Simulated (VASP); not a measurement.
# CaC2 in VASP: notebook

CaC2 is run at these levels: PBE; tasks: single point.

All numbers are computed with VASP 6.6.1; they aren't measurements. Logs are shortened: lines on timing, memory, paths and dates and some standing lists are left out, and cuts for length are marked.

## 1. The cell of the first run

The cell holds a disordered packing, 12 atoms: a = 6.045 Å, b = 5.771 Å, c = 6.043 Å, α = 81.95°, β = 93.31°, γ = 89.31°.

## 2. Single point, PBE

Input file INCAR:

```
PREC = Accurate ; ENCUT = 520
EDIFF = 1E-6 ; ISMEAR = -1
SIGMA = 0.05 ; LREAL = F
LASPH = T ; NELM = 100
ALGO = Normal ; ISIF = 2
LWAVE = F ; LCHARG = F
GGA = PE ; NBANDS = 48
```

Input file KPOINTS:

```
Automatic mesh
0
Gamma
  3 3 3
```

Input file POSCAR:

```
CaC2
1.0
    5.9863530000     -0.4163840000     -0.7266530000
    0.5679080000      5.6802570000      0.8454950000
    0.3748000000     -0.0757580000      6.0307380000
Ca C
4 8
Direct
    0.3298064770      0.8885959650      0.9504515733
    0.2611975028      0.2283649189      0.3392376774
    0.9307735923      0.5066608752      0.8966941005
    0.7515967542      0.4272593708      0.4106123288
    0.9368248993      0.0343269188      0.1105734299
    0.6489369661      0.1571877884      0.1033298916
   -0.0067797013      0.1273226685      0.7082874153
    0.5052890053      0.4506824525     -0.0112740744
    0.3348658706      0.4173855292      0.7411795889
    0.9380757120      0.8517525305      0.3737368502
    0.7497406715      0.8369350499      0.1303777263
    0.6735522859      0.0632605956      0.7358832819
```

Potentials or basis: VASP PAW PBE potentials, release 64 (Ca_sv, C).

The run is started by

```bash
$ cat potpaw_PBE.64/Ca_sv/POTCAR potpaw_PBE.64/C/POTCAR > POTCAR
$ mpirun -np 1 vasp_std > vasp.out
```

OUTCAR:

```text
PREC = Accurate
   ENCUT = 520
   EDIFF = 1E-6
   ISMEAR = -1
   LREAL = F
   LASPH = T
   NELM = 100
   ISIF = 2
   GGA = PE

 ion  position               nearest neighbor table
   1  0.330  0.889  0.950-
   2  0.261  0.228  0.339-
   3  0.931  0.507  0.897-   4 3.17
   4  0.752  0.427  0.411-   3 3.17
   5  0.937  0.034  0.111-  11 1.61  10 1.78   6 1.87
   6  0.649  0.157  0.103-   5 1.87   8 1.92  11 1.92
   7  0.993  0.127  0.708-  12 1.98
   8  0.505  0.451  0.989-   9 1.80   6 1.92
   9  0.335  0.417  0.741-   8 1.80
  10  0.938  0.852  0.374-   5 1.78  11 1.82
  11  0.750  0.837  0.130-   5 1.61  10 1.82   6 1.92
  12  0.674  0.063  0.736-   7 1.98

  LATTYP: Found a triclinic cell.
 ALAT       =     8.2969746851
 B/A-ratio  =     0.7283194771
 C/A-ratio  =     1.6221123214
 COS(alpha) =     0.0082066896
 COS(beta)  =     0.6641530698
 COS(gamma) =     0.6862944407

  Lattice vectors:

 A1 = (  -6.3611530000,   0.4921420000,  -5.3040850000)
 A2 = (  -0.3748000000,   0.0757580000,  -6.0307380000)
 A3 = ( -12.5406140000,  -4.8474890000,   0.6078110000)

Analysis of symmetry for initial positions (statically):
=====================================================================
 Subroutine PRICEL returns:
 Original cell was already a primitive cell.

 Routine SETGRP: Setting up the symmetry group for a
 triclinic supercell.

 Subroutine GETGRP returns: Found  1 space group operations
 (whereof  1 operations were pure point group operations)
 out of a pool of  2 trial point group operations.

The static configuration has the point symmetry C_1 .

Analysis of symmetry for dynamics (positions and initial velocities):
=====================================================================
 Subroutine PRICEL returns:
 Original cell was already a primitive cell.

 Routine SETGRP: Setting up the symmetry group for a
 triclinic supercell.

 Subroutine GETGRP returns: Found  1 space group operations
 (whereof  1 operations were pure point group operations)
 out of a pool of  2 trial point group operations.

The dynamic configuration has the point symmetry C_1 .

 Subroutine INISYM returns: Found  1 space group operations
 (whereof  1 operations are pure point group operations),
[... 111 lines left out ...]
   ISIF   =      2    stress and relaxation
   ISYM   =      2    0-nonsym 1-usesym 2-fastsym
   POTIM  = 0.5000    time-step for ionic-motion
   TEBEG  =    0.0;   TEEND  =   0.0 temperature during run
   PSTRESS=    0.0 pullay stress
   NELECT =      72.0000    total number of electrons
   NUPDOWN=      -1.0000    fix difference up-down
   EMIN   =  10.00;   EMAX   =-10.00  energy-range for DOS
   EFERMI =   0.00;   METHOD = LEGACY
   ISMEAR =    -1;   SIGMA  =   0.05  broadening in eV -4-tet -1-fermi 0-gaus
   EFERMI_NEDOS =   21; number of points for ismear=-14 and -15
   IALGO  =     38    algorithm
   IMIX   =      4    mixing-type and parameters
     AMIX     =   0.40;   BMIX     =  1.00
     AMIX_MAG =   1.60;   BMIX_MAG =  1.00
  volume/ion in A,a.u.               =      17.36       117.15
  Fermi-wavevector in a.u.,A,eV,Ry     =   1.148872  2.171054 17.958430  1.319907
  Thomas-Fermi vector in A             =   2.285545
   LORBIT       =      0    0 simple, 1 ext, 2 COOP (PROOUT), +10 PAW based schemes
   GGA     = PE    functional components
   LHFCALC =     F    Hartree Fock is set to
   AEXX    =    0.0000 exact exchange contribution
   IVDW    =     0    specifies the selected vdW correction
   LEPSILON=     F    determine dielectric tensor
   LRPA    =     F    only Hartree local field effects (RPA)
 non-spin polarized calculation
  energy-cutoff  :      520.00
  volume of cell :      208.33
 maximum number of plane-waves:      5625
 NGX is ok and might be reduce to    48
   NGX = 23   NGY = 21   NGZ = 23

 number of electron      72.0000000 magnetization

 Free energy of the ion-electron system (eV)
  ---------------------------------------------------
  ext. energy  EPLUGINS =         0.00000000
  ---------------------------------------------------
  free energy    TOTEN  =       -61.38103379 eV

  energy without entropy =      -61.33292790  energy(sigma->0) =      -61.35698084

 E-fermi :   3.0079     XC(G=0):  -9.2053

 val. band max:        3.0047509582   @ k =  -0.0000   0.0000   0.3333
 cond. band min:       3.0093183756   @ k =  -0.0000  -0.3333   0.3333
 fundamental gap:      0.0045674175
 Fermi energy:         3.0078604877

 k-point     1 :       0.0000    0.0000    0.0000
  band No.  band energies     occupation
      1     -38.5548      2.00000
      2     -38.3765      2.00000
      3     -38.1374      2.00000
      4     -37.9633      2.00000
      5     -19.7458      2.00000
      6     -19.6436      2.00000
[... 703 lines left out ...]
     47       5.9563      0.00000
     48       6.2124      0.00000

------------------------ aborting loop because EDIFF is reached ----------------------------------------

  FORCE on cell =-STRESS in cart. coord.  units (eV):
  Direction    XX          YY          ZZ          XY          YZ          ZX
  --------------------------------------------------------------------------------------
  -------------------------------------------------------------------------------------
  Total      -23.8011118    -18.5300572    -17.7728782      0.2020037      0.8975219     -0.0301800
  in kB     -183.0484291   -142.5100599   -136.6867845      1.5535601      6.9026175     -0.2321072
  external PRESSURE =    -154.0817578 kB  Pullay stress =       0.0000000 kB

 VOLUME and BASIS-vectors are now :
 -----------------------------------------------------------------------------
  energy-cutoff  :      520.00
  volume of cell :      208.33
      direct lattice vectors                 reciprocal lattice vectors
     5.986353000 -0.416384000 -0.726653000     0.164743361 -0.014919044 -0.010425929
     0.567908000  5.680257000  0.845495000     0.012318013  0.174604296  0.001427832
     0.374800000 -0.075758000  6.030738000     0.018123228 -0.026276722  0.164360770

 POSITION                                       TOTAL-FORCE (eV/Angst)
 -----------------------------------------------------------------------------------
      2.83521      4.83812      6.24357         1.125415      0.379800     -0.865538
      1.82046      1.16271      2.04914         0.173435     -0.619332      1.300630
      6.19576      2.42247      5.15976        -0.701335      0.071075     -0.469414
      4.89586      2.08288      2.29139        -0.784819      0.420058     -0.300177
      5.66910     -0.20347      0.01512        -2.322578     -1.295807      2.724205
      4.01276      0.61483      0.28450         0.958544     -0.915708     -1.057618
      6.28354      0.25601      3.65742        -3.957070     -0.715675      0.008029
      3.65136      2.27469      5.97663        -3.636377     -2.099027     -3.333198
      2.51946      2.17527      4.57943         3.504208      0.548756      3.476977
      6.23945      4.41926      2.29241        -0.951338      0.719632     -3.394445
      5.01238      4.43195      0.94910         3.204309      2.757469      1.744491
      4.34386      0.02313      4.00197         3.387605      0.748757      0.166058
 -----------------------------------------------------------------------------------
    total drift:                                0.000226     -0.000035      0.000029

  FREE ENERGIE OF THE ION-ELECTRON SYSTEM (eV)
  ---------------------------------------------------
  free  energy   TOTEN  =       -61.3810337893 eV

  energy  without entropy=      -61.3329278988  energy(sigma->0) =      -61.35698084
```

stdout:

```text
POSCAR found type information on POSCAR CaC
 POSCAR found :  2 types and      12 ions
 scaLAPACK will be used
 LDA part: xc-table for (Slater+PW92), standard interpolation
 POSCAR, INCAR and KPOINTS ok, starting setup
 FFT: planning ... GRIDC
 FFT: planning ... GRID_SOFT
 FFT: planning ... GRID
 WAVECAR not read
 entering main loop
```

It took 2.8 min on 1 thread of Intel Xeon Platinum 8488C (Sapphire Rapids), shared host; peak memory 0.37 GiB.

What came out:

| Item | Value |
| --- | --- |
| Free energy | -61.3810 eV |
| Pressure | -15.4 GPa |
| Largest force | 5.361 eV/Å |

Forces on the atoms (eV/Å):
```
Ca   1.125  0.380 -0.866
Ca   0.173 -0.619  1.301
Ca  -0.701  0.071 -0.469
Ca  -0.785  0.420 -0.300
C   -2.323 -1.296  2.724
C    0.959 -0.916 -1.058
C   -3.957 -0.716  0.008
C   -3.636 -2.099 -3.333
C    3.504  0.549  3.477
C   -0.951  0.720 -3.394
C    3.204  2.757  1.744
C    3.388  0.749  0.166
```

Caveat: the k points lie up to 0.37 Å⁻¹ apart.

(Part 1 of 3 ends here.)
